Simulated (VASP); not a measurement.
Input of a VASP 6.6.1 run:

Contents of INCAR:

```
PREC = Accurate
ENCUT = 500
EDIFF = 1E-6
ISMEAR = 0
SIGMA = 0.01
LREAL = False
LASPH = True
NELM = 120
ALGO = Normal
ISIF = 2
LWAVE = False
LCHARG = True
LELF = True
LVHAR = True
NBANDS = 16
GGA_COMPAT = False
```

Contents of KPOINTS:

```
Automatic mesh
0
Gamma
  9 9 6
```

POSCAR

```
Si
1.0
    3.8084220678      0.0000000000      0.0000000000
   -1.9042110339      3.2981902590      0.0000000000
    0.0000000000      0.0000000000      6.2255229962
Si
4
Direct
    0.3333333333      0.6666666667     -0.0007520153
    0.6666666667      0.3333333333      0.4992479847
    0.3333333333      0.6666666667      0.3747520153
    0.6666666667      0.3333333333      0.8747520153
```

Potentials or basis: VASP PAW LDA potentials, release 64 (Si).

Run with:

```sh
$ cat potpaw_LDA.64/Si/POTCAR > POTCAR
$ mpirun -np 1 vasp_std > vasp.out
```

What does it give for the band gap on the k mesh?

0.26 eV (least direct gap 0.89 eV).

What does it give for the pressure?

0.8 GPa.

Stress tensor (GPa, compression positive):
```
0.06 0.00 0.00
0.00 0.06 0.00
0.00 0.00 2.16
```

A k mesh can miss the band edges.

Time and hardware: the LDA single point behind this (4 atoms in its input) needed 42 s (wall time) on one MPI rank of Intel Xeon (Emerald Rapids). The host was shared with other jobs, which can slow a run.
